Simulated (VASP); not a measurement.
A run of VASP 6.6.1 is set up as follows.

File INCAR:

```
SYSTEM = Re
PREC = Accurate
ENCUT = 520
EDIFF = 1E-7
ISMEAR = 0
SIGMA = 0.15
LREAL = .FALSE.
LASPH = .TRUE.
NELM = 100
ALGO = Normal
ISIF = 2
LWAVE = .FALSE.
LCHARG = .TRUE.
GGA = PS
LELF = .TRUE.
LVHAR = .TRUE.
NBANDS = 10
```

File KPOINTS:

```
Automatic mesh
0
G
  20 20 20
  0 0 0
```

POSCAR

```
Re
1.0
    0.0000000000      2.0342500000      1.9157500000
    2.0342500000      0.0000000000      1.9157500000
    2.0342500000      2.0342500000      0.0000000000
Re
1
Direct
    0.0000000000      0.0000000000      0.0000000000
```

Potentials or basis: VASP PAW PBE potentials, release 64 (Re).

Command:

```console
$ cat potpaw_PBE.64/Re/POTCAR > POTCAR
$ mpirun -np 1 vasp_std > vasp.out
```

(1) What does it give for the pressure?

(2) Estimate the band gap on the k mesh.

## Answers

(1) -26.8 GPa.

(2) zero (an odd number of electrons rules out a gap without spin polarisation).

Caveat: the cell differs from its parent crystal (strain +0.030 along x and y, -0.030 along z); the stress differs along the axes, from -31 to -18 GPa; the PAW data sets were made with another functional, which shifts forces and pressure a little; spin-orbit coupling is left out, which moves the levels of the heavy elements.

A run of the PBEsol single point behind this took 67 s on one MPI rank of AMD EPYC 9R45 (Zen 5). The host was shared with other jobs.
